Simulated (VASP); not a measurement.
# HfO2 (Fm-3m) in VASP: further runs

The runs below take HfO2 through single point, with PBEsol.

Everything below comes from runs of VASP 6.6.1. Logs are shortened: lines on timing, memory, paths and dates and some standing lists are left out, and cuts for length are marked.

**1. The cell of the first run**

The structure is cubic, space group Fm-3m (No. 225). The conventional cell has a = 5.030 Å, b = 5.030 Å, c = 5.030 Å, α = 90.00°, β = 90.00°, γ = 90.00°. Hf (site symmetry m-3m) has 8 O at 2.18 Å within 2.9 Å. Within 2.9 Å of O (site symmetry -43m) lie 4 Hf at 2.18 Å and 6 O at 2.51 to 2.52 Å.

**2. Single point, PBEsol**

INCAR reads:

```
ALGO = Normal
EDIFF = 1E-6
ENCUT = 600
GGA = PS
GGA_COMPAT = False
ISIF = 2
ISMEAR = 0
LASPH = True
LCHARG = False
LREAL = False
LWAVE = False
NBANDS = 18
NELM = 120
PREC = Accurate
SIGMA = 0.1
```

KPOINTS reads:

```
k-points
0
Gamma
  6 6 6
```

POSCAR reads:

```
HfO2
1.0
    0.0000000000      2.5150000000      2.5150000000
    2.5150000000      0.0000000000      2.5150000000
    2.5150000000      2.5150000000      0.0000000000
Hf O
1 2
Direct
    0.0000000000      0.0000000000      0.0000000000
    0.2500000000      0.2500000000      0.2500000000
    0.7500000000      0.7500000000      0.7500000000
```

Potentials or basis: VASP PAW PBE potentials, release 64 (Hf_pv, O).

Command:

```console
> cat potpaw_PBE.64/Hf_pv/POTCAR potpaw_PBE.64/O/POTCAR > POTCAR
> mpirun -np 1 vasp_std > vasp.out
```

OUTCAR:

```text
EDIFF = 1E-6
   ENCUT = 600
   GGA = PS
   ISIF = 2
   ISMEAR = 0
   LASPH = True
   LREAL = False
   NELM = 120
   PREC = Accurate

 ion  position               nearest neighbor table
   1  0.000  0.000  0.000-   3 2.18   3 2.18   3 2.18   2 2.18   3 2.18   2 2.18   2 2.18   2 2.18

   2  0.250  0.250  0.250-   1 2.18   1 2.18   1 2.18   1 2.18
   3  0.750  0.750  0.750-   1 2.18   1 2.18   1 2.18   1 2.18

  LATTYP: Found a face centered cubic cell.
 ALAT       =     5.0300000000

  Lattice vectors:

 A1 = (   0.0000000000,   2.5150000000,   2.5150000000)
 A2 = (   2.5150000000,   0.0000000000,   2.5150000000)
 A3 = (   2.5150000000,   2.5150000000,   0.0000000000)

Analysis of symmetry for initial positions (statically):
=====================================================================
 Subroutine PRICEL returns:
 Original cell was already a primitive cell.

 Routine SETGRP: Setting up the symmetry group for a
 face centered cubic supercell.

 Subroutine GETGRP returns: Found 48 space group operations
 (whereof 48 operations were pure point group operations)
 out of a pool of 48 trial point group operations.

The static configuration has the point symmetry O_h .

Analysis of symmetry for dynamics (positions and initial velocities):
=====================================================================
 Subroutine PRICEL returns:
 Original cell was already a primitive cell.

 Routine SETGRP: Setting up the symmetry group for a
 face centered cubic supercell.

 Subroutine GETGRP returns: Found 48 space group operations
 (whereof 48 operations were pure point group operations)
 out of a pool of 48 trial point group operations.

The dynamic configuration has the point symmetry O_h .

 Subroutine INISYM returns: Found 48 space group operations
 (whereof 48 operations are pure point group operations),
 and found     1 'primitive' translations

----------------------------------------------------------------------------------------

                                     Primitive cell

  volume of cell :      31.8159

  direct lattice vectors                    reciprocal lattice vectors
     0.000000000  2.515000000  2.515000000    -0.198807157  0.198807157  0.198807157
     2.515000000  0.000000000  2.515000000     0.198807157 -0.198807157  0.198807157
     2.515000000  2.515000000  0.000000000     0.198807157  0.198807157 -0.198807157

  length of vectors
     3.556747109  3.556747109  3.556747109     0.344344097  0.344344097  0.344344097

  position of ions in fractional coordinates (direct lattice)
     0.000000000  0.000000000  0.000000000
     0.250000000  0.250000000  0.250000000
     0.750000000  0.750000000  0.750000000

  ion indices of the primitive-cell ions
   primitive index   ion index
                 1           1
                 2           2
                 3           3

----------------------------------------------------------------------------------------

 KPOINTS: k-points

Automatic generation of k-mesh.
 Grid dimensions read from file:
 generate k-points for:    6    6    6

 Generating k-lattice:

  Cartesian coordinates                     Fractional coordinates (reciprocal lattice)
    -0.033134526  0.033134526  0.033134526     0.166666667  0.000000000  0.000000000
     0.033134526 -0.033134526  0.033134526     0.000000000  0.166666667  0.000000000
     0.033134526  0.033134526 -0.033134526     0.000000000  0.000000000  0.166666667

  Length of vectors
     0.057390683  0.057390683  0.057390683

  Shift w.r.t. Gamma in fractional coordinates (k-lattice)
     0.000000000  0.000000000  0.000000000

 Subroutine IBZKPT returns following result:
 ===========================================

 Found     16 irreducible k-points:

 Following reciprocal coordinates:
            Coordinates               Weight
  0.000000  0.000000  0.000000      1.000000
  0.166667  0.000000  0.000000      8.000000
  0.333333  0.000000  0.000000      8.000000
  0.500000  0.000000  0.000000      4.000000
  0.166667  0.166667  0.000000      6.000000
  0.333333  0.166667  0.000000     24.000000
[... 8 lines left out ...]
 -0.333333  0.333333  0.166667     24.000000
 -0.333333  0.500000  0.166667     12.000000
   k-points           NKPTS =     16   k-points in BZ     NKDIM =     16   number of bands    NBANDS=     18
   number of dos      NEDOS =    301   number of ions     NIONS =      3
   total plane-waves  NPLWV =  21952
   dimension x,y,z NGX =    28 NGY =   28 NGZ =   28
   dimension x,y,z NGXF=    56 NGYF=   56 NGZF=   56
   ions per type =               1   2
   NGX,Y,Z   is equivalent  to a cutoff of  13.09, 13.09, 13.09 a.u.
   NGXF,Y,Z  is equivalent  to a cutoff of  26.17, 26.17, 26.17 a.u.
 SYSTEM =  unknown system
   PREC   = accura    normal or accurate (medium, high low for compatibility)
   ISTART =      0    job   : 0-new  1-cont  2-samecut
   ICHARG =      2    charge: 1-file 2-atom 10-const
   ISPIN  =      1    spin polarized calculation?
   LNONCOLLINEAR =      F non collinear calculations
   LSORBIT =      F    spin-orbit coupling
   LASPH  =      T    aspherical Exc in radial PAW
   ENCUT  =  600.0 eV  44.10 Ry    6.64 a.u.   7.10  7.10  7.10*2*pi/ulx,y,z
   NELM   =    120;   NELMIN=  2; NELMDL= -5     # of ELM steps
   EDIFF  = 0.1E-05   stopping-criterion for ELM
   LREAL  =      F    real-space projection
   EDIFFG = 0.1E-04   stopping-criterion for IOM
   NSW    =      0    number of steps for IOM
   IBRION =     -1    ionic relax: 0-MD 1-quasi-New 2-CG
   NFREE  =      0    steps in history (QN), initial steepest desc. (CG)
   ISIF   =      2    stress and relaxation
   ISYM   =      2    0-nonsym 1-usesym 2-fastsym
   POTIM  = 0.5000    time-step for ionic-motion
   TEBEG  =    0.0;   TEEND  =   0.0 temperature during run
   PSTRESS=    0.0 pullay stress
   NELECT =      22.0000    total number of electrons
   NUPDOWN=      -1.0000    fix difference up-down
   EMIN   =  10.00;   EMAX   =-10.00  energy-range for DOS
   EFERMI =   0.00;   METHOD = LEGACY
   ISMEAR =     0;   SIGMA  =   0.10  broadening in eV -4-tet -1-fermi 0-gaus
   EFERMI_NEDOS =   21; number of points for ismear=-14 and -15
   IALGO  =     38    algorithm
   IMIX   =      4    mixing-type and parameters
     AMIX     =   0.40;   BMIX     =  1.00
     AMIX_MAG =   1.60;   BMIX_MAG =  1.00
  volume/ion in A,a.u.               =      10.61        71.57
  Fermi-wavevector in a.u.,A,eV,Ry     =   1.447664  2.735688 28.514147  2.095731
  Thomas-Fermi vector in A             =   2.565593
   LORBIT       =      0    0 simple, 1 ext, 2 COOP (PROOUT), +10 PAW based schemes
   GGA     = PS    functional components
   LHFCALC =     F    Hartree Fock is set to
   AEXX    =    0.0000 exact exchange contribution
   IVDW    =     0    specifies the selected vdW correction
   LEPSILON=     F    determine dielectric tensor
   LRPA    =     F    only Hartree local field effects (RPA)
 non-spin polarized calculation
 Gauss-broadening in eV      SIGMA  =   0.10
  energy-cutoff  :      600.00
  volume of cell :       31.82
 maximum number of plane-waves:      1073
   NGX = 15   NGY = 15   NGZ = 15

 number of electron      21.9999995 magnetization

 Free energy of the ion-electron system (eV)
  ---------------------------------------------------
  ext. energy  EPLUGINS =         0.00000000
  ---------------------------------------------------
  free energy    TOTEN  =       -31.64114665 eV

  energy without entropy =      -31.64114665  energy(sigma->0) =      -31.64114665

 E-fermi :   4.8543     XC(G=0): -12.2320

 val. band max:        4.3350515055   @ k =   0.5000   0.5000   0.0000
 cond. band min:       8.0685222827   @ k =   0.5000   0.5000   0.0000
 fundamental gap:      3.7334707772
 Fermi energy:         4.8542623780

 k-point     1 :       0.0000    0.0000    0.0000
  band No.  band energies     occupation
      1     -25.1826      2.00000
      2     -25.1826      2.00000
      3     -25.1826      2.00000
      4     -14.5033      2.00000
      5     -11.2826      2.00000
      6      -1.2148      2.00000
[... 10 lines left out ...]
     17      15.0558      0.00000
     18      18.0679      0.00000

 k-point     2 :       0.1667    0.0000    0.0000
  band No.  band energies     occupation
      1     -25.3137      2.00000
      2     -25.1968      2.00000
      3     -25.1968      2.00000
      4     -14.1202      2.00000
      5     -11.5862      2.00000
      6      -0.9466      2.00000
[... 10 lines left out ...]
     17      14.5949      0.00000
     18      17.7089      0.00000

 k-point     3 :       0.3333    0.0000    0.0000
  band No.  band energies     occupation
      1     -25.5593      2.00000
      2     -25.2250      2.00000
      3     -25.2250      2.00000
      4     -13.4220      2.00000
      5     -11.9891      2.00000
      6      -0.4044      2.00000
[... 10 lines left out ...]
     17      14.0499      0.00000
     18      16.6276      0.00000

 k-point     4 :       0.5000    0.0000    0.0000
  band No.  band energies     occupation
      1     -25.6748      2.00000
      2     -25.2390      2.00000
      3     -25.2390      2.00000
      4     -13.2097      2.00000
      5     -11.9889      2.00000
      6      -0.1534      2.00000
[... 207 lines left out ...]
      4     -12.7578      2.00000
      5     -12.3453      2.00000
      6      -0.8312      2.00000
[... 10 lines left out ...]
     17      15.3319      0.00000
     18      17.8226      0.00000

 k-point    15 :      -0.3333    0.3333    0.1667
  band No.  band energies     occupation
      1     -25.5673      2.00000
      2     -25.4496      2.00000
      3     -25.2930      2.00000
      4     -12.6100      2.00000
      5     -12.3022      2.00000
      6      -0.8191      2.00000
[... 10 lines left out ...]
     17      16.1386      0.00000
     18      17.8088      0.00000

 k-point    16 :      -0.3333    0.5000    0.1667
  band No.  band energies     occupation
      1     -25.6108      2.00000
      2     -25.4210      2.00000
      3     -25.3245      2.00000
      4     -12.5321      2.00000
      5     -12.2775      2.00000
      6      -1.7534      2.00000
[... 10 lines left out ...]
     17      17.4248      0.00000
     18      17.9362      0.00000

------------------------ aborting loop because EDIFF is reached ----------------------------------------

  FORCE on cell =-STRESS in cart. coord.  units (eV):
  Direction    XX          YY          ZZ          XY          YZ          ZX
  --------------------------------------------------------------------------------------
  -------------------------------------------------------------------------------------
  Total       -0.3555133     -0.3555133     -0.3555133      0.0000000      0.0000000      0.0000000
  in kB      -17.9028618    -17.9028618    -17.9028618      0.0000000      0.0000000      0.0000000
  external PRESSURE =     -17.9028618 kB  Pullay stress =       0.0000000 kB

 VOLUME and BASIS-vectors are now :
 -----------------------------------------------------------------------------
  energy-cutoff  :      600.00
  volume of cell :       31.82
      direct lattice vectors                 reciprocal lattice vectors
     0.000000000  2.515000000  2.515000000    -0.198807157  0.198807157  0.198807157
     2.515000000  0.000000000  2.515000000     0.198807157 -0.198807157  0.198807157
     2.515000000  2.515000000  0.000000000     0.198807157  0.198807157 -0.198807157

 POSITION                                       TOTAL-FORCE (eV/Angst)
 -----------------------------------------------------------------------------------
      0.00000      0.00000      0.00000        -0.000000      0.000000      0.000000
      1.25750      1.25750      1.25750         0.000000      0.000000     -0.000000
      3.77250      3.77250      3.77250        -0.000000     -0.000000      0.000000
 -----------------------------------------------------------------------------------
    total drift:                                0.000000      0.000000      0.000000

  FREE ENERGIE OF THE ION-ELECTRON SYSTEM (eV)
  ---------------------------------------------------
  free  energy   TOTEN  =       -31.6411466505 eV

  energy  without entropy=      -31.6411466505  energy(sigma->0) =      -31.64114665
```

Wall time 19 s (1 thread of Intel Xeon 8259CL, shared host); peak memory 0.16 GiB.

What came out:

```yaml
Free_energy: -31.6411 eV
Pressure: -1.8 GPa
Band_gap_on_the_k_mesh: 3.73 eV
```

Levels at points of the mesh, in eV from the valence-band top:
| k point | band 7 | band 8 | band 9 | band 10 | band 11 | band 12 | band 13 | band 14 | band 15 | band 16 |
| --- | --- | --- | --- | --- | --- | --- | --- | --- | --- | --- |
| (0.00, 0.00, 0.00) | -5.55 | -5.55 | -0.63 | -0.63 | -0.63 | 3.83 | 3.83 | 5.84 | 10.72 | 10.72 |
| (0.50, 0.00, 0.00) | -4.49 | -3.12 | -2.83 | -1.88 | -1.88 | 4.61 | 4.61 | 7.18 | 8.92 | 9.62 |
| (0.50, 0.50, 0.00) | -3.56 | -3.56 | -1.59 | -1.59 | 0.00 | 3.73 | 5.56 | 6.82 | 8.34 | 8.34 |

Caveat: the PAW data sets were made with another functional, which shifts forces and pressure a little; spin-orbit coupling is left out, which moves the levels of the heavy elements.

**3. Single point, PBEsol**

This run uses another cell than the first one, of 10.70 Å³/atom.

INCAR reads:

```
SYSTEM = HfO2
ALGO = Normal
EDIFF = 1E-6
ENCUT = 600
GGA = PS
GGA_COMPAT = .FALSE.
ISIF = 2
ISMEAR = 0
LASPH = .TRUE.
LCHARG = .TRUE.
LELF = .TRUE.
LREAL = .FALSE.
LVHAR = .TRUE.
LWAVE = .FALSE.
NBANDS = 18
NELM = 120
PREC = Accurate
SIGMA = 0.02
```

KPOINTS reads:

```
k-points
0
G
  8 8 8
  0 0 0
```

POSCAR reads:

```
HfO2
1.0
    0.0000000000      2.5222516860      2.5222516860
    2.5222516860      0.0000000000      2.5222516860
    2.5222516860      2.5222516860      0.0000000000
Hf O
1 2
Direct
    0.0000000000      0.0000000000      0.0000000000
    0.2500000000      0.2500000000      0.2500000000
    0.7500000000      0.7500000000      0.7500000000
```

Potentials or basis: VASP PAW PBE potentials, release 64 (Hf_pv, O).

Command:

```console
> cat potpaw_PBE.64/Hf_pv/POTCAR potpaw_PBE.64/O/POTCAR > POTCAR
> mpirun -np 1 vasp_std > vasp.out
```

It took 28 s on 1 thread of Intel Xeon 8259CL, shared host; peak memory 0.17 GiB.

The run converged. Its results:

```
Free energy            : -31.6369 eV
Pressure               : -4.0 GPa
Band gap on the k mesh : 3.71 eV
```

Levels at points of the mesh, in eV from the valence-band top:
| k point | band 7 | band 8 | band 9 | band 10 | band 11 | band 12 | band 13 | band 14 | band 15 | band 16 |
| --- | --- | --- | --- | --- | --- | --- | --- | --- | --- | --- |
| (0.00, 0.00, 0.00) | -5.50 | -5.50 | -0.62 | -0.62 | -0.62 | 3.82 | 3.82 | 5.77 | 10.61 | 10.61 |
| (0.50, 0.00, 0.00) | -4.44 | -3.11 | -2.81 | -1.87 | -1.87 | 4.58 | 4.58 | 7.10 | 8.89 | 9.53 |
| (0.50, 0.50, 0.00) | -3.54 | -3.54 | -1.57 | -1.57 | 0.00 | 3.71 | 5.51 | 6.73 | 8.27 | 8.27 |

Caveat: the cell stands under tension; the PAW data sets were made with another functional, which shifts forces and pressure a little; spin-orbit coupling is left out, which moves the levels of the heavy elements. A k mesh can miss the band edges.
